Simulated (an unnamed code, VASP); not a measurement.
Two plane-wave programs on MnH4

```
Mn H
1.0
     0.00000    3.20481    3.20481
     3.20481    0.00000    3.20481
     3.20481    3.20481    0.00000
Mn H
2 8
Direct
  0.00000 0.00000 0.00000
  0.50000 0.50000 0.50000
  0.14064 0.14064 0.14064
  0.14064 0.14064 0.57808
  0.14064 0.57808 0.14064
  0.57808 0.14064 0.14064
  0.85936 0.85936 0.42192
  0.85936 0.85936 0.85936
  0.85936 0.42192 0.85936
  0.42192 0.85936 0.85936
```

Alike in both runs: functional PBE; k mesh 3 × 3 × 3; occupations gaussian, width 0.15 eV; collinear spin.

The unnamed code relaxed the structure, and its values are those at the end. VASP's run is a single point on that final structure, the one shown.

```csv
,VASP,unnamed code
version,VASP 6.6.1,unnamed code
potentials or method,"VASP PAW PBE potentials, release 64 (Mn_pv, H)","scalar-relativistic, plane waves, PAW"
plane-wave cutoff (eV),500,420
valence electrons in the cell,34,38
```

```csv
,VASP,unnamed code,unnamed code less VASP
gap on the k mesh at the Fermi level (eV),none,none,-
pressure (GPa),-1.9,0.0,+1.92
rms of the force components (eV/Å),0.014,0.000,-0.0134
net moment per atom (μB),0.39,0.61,+0.215
size of the moment on the site where the two differ most (μB),4.49,4.40,-0.092
```

The net moments are unlike, so the other rows may belong to different states. Site moments also hang on the region over which each program counts them. A gap of «none» marks a metal or a gap that the smearing closes. VASP's potentials hold 34 valence electrons a cell and the unnamed code's 38, so a difference there can come from the potentials and not from the codes.

The k mesh is coarse, so the values compare programs but aren't converged.

How long it took:

- unnamed code: 14 s of wall time on 1 thread of an Intel Xeon Platinum 8488C (Sapphire Rapids), started by `dft run input.yaml --threads 1 --pin off --max-ram 2560MiB --backend cpu --events-out ev --progress --plain --runs-dir out`.

Each time is that of a single run on a shared host, so it is rough. The unnamed code's time covers its whole relaxation, of 10 steps. The unnamed code was a development build.
